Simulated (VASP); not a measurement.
# Pd (C2/m) in VASP: single point with PBE

Aim: the single point of Pd with PBE.

Program: VASP 6.6.1. These are calculated values, not measurements. Logs are shortened: lines on timing, memory, paths and dates and some standing lists are left out, and cuts for length are marked.

## 1. The cell of the first run

Symmetry: C2/m, No. 12, monoclinic system. The conventional cell has a = 4.726 Å, b = 2.627 Å, c = 2.841 Å, α = 90.00°, β = 120.48°, γ = 90.00°. Pd (site symmetry 2/m) has 12 Pd at 2.63 to 2.93 Å within 3.5 Å.

## 2. Single point, PBE (strained)

Input file INCAR:

```
ALGO     = Fast           # electronic algorithm
EDIFF    = 1E-6           # SCF threshold, eV
ENCUT    = 520            # plane-wave cutoff, eV
GGA      = PE             # functional
ISIF     = 2              # what is computed and relaxed
ISMEAR   = 0              # smearing method
LASPH    = True           # aspherical terms in the spheres
LCHARG   = False          # write CHGCAR
LREAL    = False          # projectors in reciprocal space
LWAVE    = False          # write WAVECAR
NBANDS   = 11             # bands
NELM     = 60             # most SCF steps
PREC     = Accurate       # precision mode
SIGMA    = 0.1            # smearing width, eV
```

Input file KPOINTS:

```
k-points
0
Gamma
  16 16 16
```

Input file POSCAR:

```
Pd
1.0
    0.1519161390      2.1232278810      2.0094317820
    2.0057559210      0.1555920000      2.0057559210
    2.0094317820      2.1232278810      0.1519161390
Pd
1
Direct
    0.0000000000      0.0000000000      0.0000000000
```

Potentials or basis: VASP PAW PBE potentials, release 64 (Pd).

Launch:

```console
$ cat potpaw_PBE.64/Pd/POTCAR > POTCAR
$ mpirun -np 1 vasp_std > vasp.out
```

OUTCAR:

```text
EDIFF = 1E-6
   ENCUT = 520
   GGA = PE
   ISIF = 2
   ISMEAR = 0
   LASPH = True
   LREAL = False
   NELM = 60
   PREC = Accurate

 ion  position               nearest neighbor table
   1  0.000  0.000  0.000-

  LATTYP: Found a base centered monoclinic cell.
 ALAT       =     4.7257355946
 B/A-ratio  =     0.5558761725
 C/A-ratio  =     0.6011405521
 COS(beta)  =    -0.5072364053

  Lattice vectors:

 A1 = (   0.0036758610,   1.9676358810,  -1.8538397820)
 A2 = (  -1.8538397820,   1.9676358810,   0.0036758610)
 A3 = (   2.0057559210,   0.1555920000,   2.0057559210)

Analysis of symmetry for initial positions (statically):
=====================================================================
 Subroutine PRICEL returns:
 Original cell was already a primitive cell.

 Routine SETGRP: Setting up the symmetry group for a
 base centered monoclinic supercell.

 Subroutine GETGRP returns: Found  4 space group operations
 (whereof  4 operations were pure point group operations)
 out of a pool of  4 trial point group operations.

The static configuration has the point symmetry C_2h.

Analysis of symmetry for dynamics (positions and initial velocities):
=====================================================================
 Subroutine PRICEL returns:
 Original cell was already a primitive cell.

 Routine SETGRP: Setting up the symmetry group for a
 base centered monoclinic supercell.

 Subroutine GETGRP returns: Found  4 space group operations
 (whereof  4 operations were pure point group operations)
 out of a pool of  4 trial point group operations.

The dynamic configuration has the point symmetry C_2h.

 Subroutine INISYM returns: Found  4 space group operations
 (whereof  4 operations are pure point group operations),
 and found     1 'primitive' translations

----------------------------------------------------------------------------------------

                                     Primitive cell

  volume of cell :      15.1965

  direct lattice vectors                    reciprocal lattice vectors
     0.151916139  2.123227881  2.009431782    -0.278686012  0.245170505  0.259667462
     2.005755921  0.155592000  2.005755921     0.259529510 -0.264189055  0.259529510
     2.009431782  2.123227881  0.151916139     0.259667462  0.245170505 -0.278686012

  length of vectors
     2.927283935  2.840831304  2.927283935     0.452991899  0.452224491  0.452991899

  position of ions in fractional coordinates (direct lattice)
     0.000000000  0.000000000  0.000000000

  ion indices of the primitive-cell ions
   primitive index   ion index
                 1           1

----------------------------------------------------------------------------------------

 KPOINTS: k-points

Automatic generation of k-mesh.
 Grid dimensions read from file:
 generate k-points for:   16   16   16

 Generating k-lattice:

  Cartesian coordinates                     Fractional coordinates (reciprocal lattice)
    -0.017417876  0.015323157  0.016229216     0.062500000  0.000000000  0.000000000
     0.016220594 -0.016511816  0.016220594    -0.000000000  0.062500000 -0.000000000
     0.016229216  0.015323157 -0.017417876     0.000000000  0.000000000  0.062500000

  Length of vectors
     0.028311994  0.028264031  0.028311994

  Shift w.r.t. Gamma in fractional coordinates (k-lattice)
     0.000000000  0.000000000  0.000000000

 Subroutine IBZKPT returns following result:
 ===========================================

 Found   1098 irreducible k-points:

 Following reciprocal coordinates:
            Coordinates               Weight
  0.000000  0.000000  0.000000      1.000000
  0.062500  0.000000  0.000000      4.000000
  0.125000  0.000000  0.000000      4.000000
  0.187500  0.000000  0.000000      4.000000
  0.250000  0.000000  0.000000      4.000000
  0.312500  0.000000 -0.000000      4.000000
[... 16 lines left out ...]
 -0.187500  0.062500  0.000000      4.000000
 -0.125000  0.062500  0.000000      4.000000
 [... further k-points ...]
   k-points           NKPTS =   1098   k-points in BZ     NKDIM =   1098   number of bands    NBANDS=     11
   number of dos      NEDOS =    301   number of ions     NIONS =      1
   total plane-waves  NPLWV =  13824
   dimension x,y,z NGX =    24 NGY =   24 NGZ =   24
   dimension x,y,z NGXF=    48 NGYF=   48 NGZF=   48
   ions per type =               1
   NGX,Y,Z   is equivalent  to a cutoff of  13.63, 14.04, 13.63 a.u.
   NGXF,Y,Z  is equivalent  to a cutoff of  27.26, 28.09, 27.26 a.u.
 SYSTEM =  unknown system
   PREC   = accura    normal or accurate (medium, high low for compatibility)
   ISTART =      0    job   : 0-new  1-cont  2-samecut
   ICHARG =      2    charge: 1-file 2-atom 10-const
   ISPIN  =      1    spin polarized calculation?
   LNONCOLLINEAR =      F non collinear calculations
   LSORBIT =      F    spin-orbit coupling
   LASPH  =      T    aspherical Exc in radial PAW
   ENCUT  =  520.0 eV  38.22 Ry    6.18 a.u.   5.44  5.28  5.44*2*pi/ulx,y,z
   NELM   =     60;   NELMIN=  2; NELMDL= -5     # of ELM steps
   EDIFF  = 0.1E-05   stopping-criterion for ELM
   LREAL  =      F    real-space projection
   EDIFFG = 0.1E-04   stopping-criterion for IOM
   NSW    =      0    number of steps for IOM
   IBRION =     -1    ionic relax: 0-MD 1-quasi-New 2-CG
   NFREE  =      0    steps in history (QN), initial steepest desc. (CG)
   ISIF   =      2    stress and relaxation
   ISYM   =      2    0-nonsym 1-usesym 2-fastsym
   POTIM  = 0.5000    time-step for ionic-motion
   TEBEG  =    0.0;   TEEND  =   0.0 temperature during run
   PSTRESS=    0.0 pullay stress
   NELECT =      10.0000    total number of electrons
   NUPDOWN=      -1.0000    fix difference up-down
   EMIN   =  10.00;   EMAX   =-10.00  energy-range for DOS
   EFERMI =   0.00;   METHOD = LEGACY
   ISMEAR =     0;   SIGMA  =   0.10  broadening in eV -4-tet -1-fermi 0-gaus
   EFERMI_NEDOS =   21; number of points for ismear=-14 and -15
   IALGO  =     68    algorithm
   IMIX   =      4    mixing-type and parameters
     AMIX     =   0.40;   BMIX     =  1.00
     AMIX_MAG =   1.60;   BMIX_MAG =  1.00
  volume/ion in A,a.u.               =      15.20       102.55
  Fermi-wavevector in a.u.,A,eV,Ry     =   1.423948  2.690871 27.587542  2.027627
  Thomas-Fermi vector in A             =   2.544491
   LORBIT       =      0    0 simple, 1 ext, 2 COOP (PROOUT), +10 PAW based schemes
   GGA     = PE    functional components
   LHFCALC =     F    Hartree Fock is set to
   AEXX    =    0.0000 exact exchange contribution
   IVDW    =     0    specifies the selected vdW correction
   LEPSILON=     F    determine dielectric tensor
   LRPA    =     F    only Hartree local field effects (RPA)
 non-spin polarized calculation
 RMM-DIIS sequential band-by-band and
 Gauss-broadening in eV      SIGMA  =   0.10
  energy-cutoff  :      520.00
  volume of cell :       15.20
 maximum number of plane-waves:       419
 NGX is ok and might be reduce to    24

 number of electron      10.0000001 magnetization

 Free energy of the ion-electron system (eV)
  ---------------------------------------------------
  ext. energy  EPLUGINS =         0.00000000
  ---------------------------------------------------
  free energy    TOTEN  =        -5.15645963 eV

  energy without entropy =       -5.14711054  energy(sigma->0) =       -5.15178509

 E-fermi :   9.3120     XC(G=0): -12.9841

 val. band max:        9.3108877793   @ k =   0.3125  -0.3125   0.2500
 cond. band min:       9.3122004586   @ k =  -0.1875   0.5000   0.1875
 fundamental gap:      0.0013126793
 Fermi energy:         9.3119746557

 k-point     1 :       0.0000    0.0000    0.0000
  band No.  band energies     occupation
      1       2.3823      2.00000
      2       5.8915      2.00000
      3       6.5668      2.00000
      4       6.9257      2.00000
      5       8.0663      2.00000
      6       8.5349      2.00000
      7      25.8539      0.00000
      8      29.2086      0.00000
      9      32.0622      0.00000
     10      32.9722      0.00000
     11      35.2766      0.00000

 k-point     2 :       0.0625    0.0000    0.0000
  band No.  band energies     occupation
      1       2.5323      2.00000
      2       5.9473      2.00000
      3       6.6093      2.00000
      4       6.8982      2.00000
      5       8.0355      2.00000
      6       8.4768      2.00000
      7      26.0458      0.00000
      8      29.2239      0.00000
      9      31.6957      0.00000
     10      32.4386      0.00000
     11      35.5893      0.00000

 k-point     3 :       0.1250    0.0000    0.0000
  band No.  band energies     occupation
      1       2.9610      2.00000
      2       6.0975      2.00000
      3       6.5722      2.00000
      4       7.0022      2.00000
      5       7.9620      2.00000
      6       8.3281      2.00000
      7      26.5401      0.00000
      8      28.5536      0.00000
      9      30.8948      0.00000
     10      32.6287      0.00000
     11      35.3854      0.00000

 k-point     4 :       0.1875    0.0000    0.0000
  band No.  band energies     occupation
      1       3.5803      2.00000
      2       6.3011      2.00000
      3       6.4329      2.00000
      4       7.2964      2.00000
      5       7.9187      2.00000
      6       8.1691      2.00000
      7      26.6722      0.00000
      8      27.0601      0.00000
      9      31.0797      0.00000
     10      32.9644      0.00000
     11      34.7162      0.00000

 k-point     5 :       0.2500    0.0000    0.0000
  band No.  band energies     occupation
      1       4.1478      2.00000
      2       6.3688      2.00000
      3       6.6387      2.00000
      4       7.4430      2.00000
      5       8.0844      2.00000
      6       8.1855      2.00000
      7      24.4267      0.00000
      8      27.1473      0.00000
      9      31.1311      0.00000
     10      33.1079      0.00000
     11      34.1632      0.00000
[... 211 lines left out ...]
 k-point    21 :      -0.3125    0.0625    0.0000
  band No.  band energies     occupation
      1       4.4576      2.00000
      2       6.3544      2.00000
      3       7.2320      2.00000
      4       7.4713      2.00000
      5       8.2537      2.00000
      6       9.3700      0.41207
      7      21.3519      0.00000
      8      26.7002      0.00000
      9      30.1420      0.00000
     10      31.5805      0.00000
     11      33.7948      0.00000

 k-point    22 :      -0.2500    0.0625    0.0000
  band No.  band energies     occupation
      1       4.3793      2.00000
      2       6.3980      2.00000
      3       6.6929      2.00000
      4       7.4021      2.00000
      5       7.8955      2.00000
      6       8.7295      2.00000
      7      23.7218      0.00000
      8      27.3502      0.00000
      9      30.6970      0.00000
     10      32.5629      0.00000
     11      33.4261      0.00000

 k-point    23 :      -0.1875    0.0625    0.0000
  band No.  band energies     occupation
      1       3.9182      2.00000
      2       6.2365      2.00000
      3       6.4792      2.00000
      4       7.4718      2.00000
      5       7.7478      2.00000
      6       8.3356      2.00000
      7      26.0314      0.00000
      8      27.5880      0.00000
      9      30.5697      0.00000
     10      32.8251      0.00000
     11      33.4040      0.00000

 k-point    24 :      -0.1250    0.0625    0.0000
  band No.  band energies     occupation
      1       3.2817      2.00000
      2       6.1466      2.00000
      3       6.4424      2.00000
      4       7.3214      2.00000
      5       7.7550      2.00000
      6       8.3273      2.00000
      7      27.1041      0.00000
      8      28.1583      0.00000
      9      30.2102      0.00000
     10      32.6408      0.00000
     11      34.1977      0.00000

 [... further k-points ...]

------------------------ aborting loop because EDIFF is reached ----------------------------------------

  FORCE on cell =-STRESS in cart. coord.  units (eV):
  Direction    XX          YY          ZZ          XY          YZ          ZX
  --------------------------------------------------------------------------------------
  -------------------------------------------------------------------------------------
  Total        0.4936025      0.1231143      0.4936025     -0.4585697     -0.4585697     -0.7742898
  in kB       52.0409988     12.9800657     52.0409988    -48.3474506    -48.3474508    -81.6341279
  external PRESSURE =      39.0206878 kB  Pullay stress =       0.0000000 kB

 VOLUME and BASIS-vectors are now :
 -----------------------------------------------------------------------------
  energy-cutoff  :      520.00
  volume of cell :       15.20
      direct lattice vectors                 reciprocal lattice vectors
     0.151916139  2.123227881  2.009431782    -0.278686012  0.245170505  0.259667462
     2.005755921  0.155592000  2.005755921     0.259529510 -0.264189055  0.259529510
     2.009431782  2.123227881  0.151916139     0.259667462  0.245170505 -0.278686012

 POSITION                                       TOTAL-FORCE (eV/Angst)
 -----------------------------------------------------------------------------------
      0.00000      0.00000      0.00000        -0.000000      0.000000     -0.000000
 -----------------------------------------------------------------------------------
    total drift:                               -0.000000      0.000000      0.000000

  FREE ENERGIE OF THE ION-ELECTRON SYSTEM (eV)
  ---------------------------------------------------
  free  energy   TOTEN  =        -5.1564596311 eV

  energy  without entropy=       -5.1471105416  energy(sigma->0) =       -5.15178509
```

Run time: 59 s. Hardware: 1 thread of Intel Xeon 6975P-C (Granite Rapids), shared host; peak memory 0.29 GiB.

What came out:

```
Free energy            : -5.1565 eV
Pressure               : 3.9 GPa
Band gap on the k mesh : zero (bands 5 and 6 overlap by 1.76 eV)
```

Levels at points of the mesh, in eV from the Fermi level:
```csv
k point,band 1,band 2,band 3,band 4,band 5,band 6,band 7,band 8,band 9,band 10
"(0.00, 0.00, 0.00)",-6.93,-3.42,-2.75,-2.39,-1.25,-0.78,16.54,19.90,22.75,23.66
"(0.50, 0.00, 0.00)",-5.14,-3.25,-2.24,-0.45,0.34,1.45,7.75,16.18,19.49,21.26
"(0.00, 0.50, 0.00)",-5.14,-3.61,-1.94,-0.17,0.21,1.42,7.66,15.38,19.66,21.97
"(0.50, 0.50, 0.00)",-5.26,-4.86,-0.28,0.19,0.51,3.78,11.05,11.42,14.21,19.79
"(0.50, 0.00, 0.50)",-5.29,-4.85,-0.15,0.17,0.37,2.70,9.56,12.43,15.28,20.75
"(0.50, 0.50, 0.50)",-5.25,-3.05,-2.48,-0.20,-0.06,0.21,5.52,17.39,22.22,23.27
```

Caveat: the cell differs from its parent crystal (strained); the cell stands under pressure.
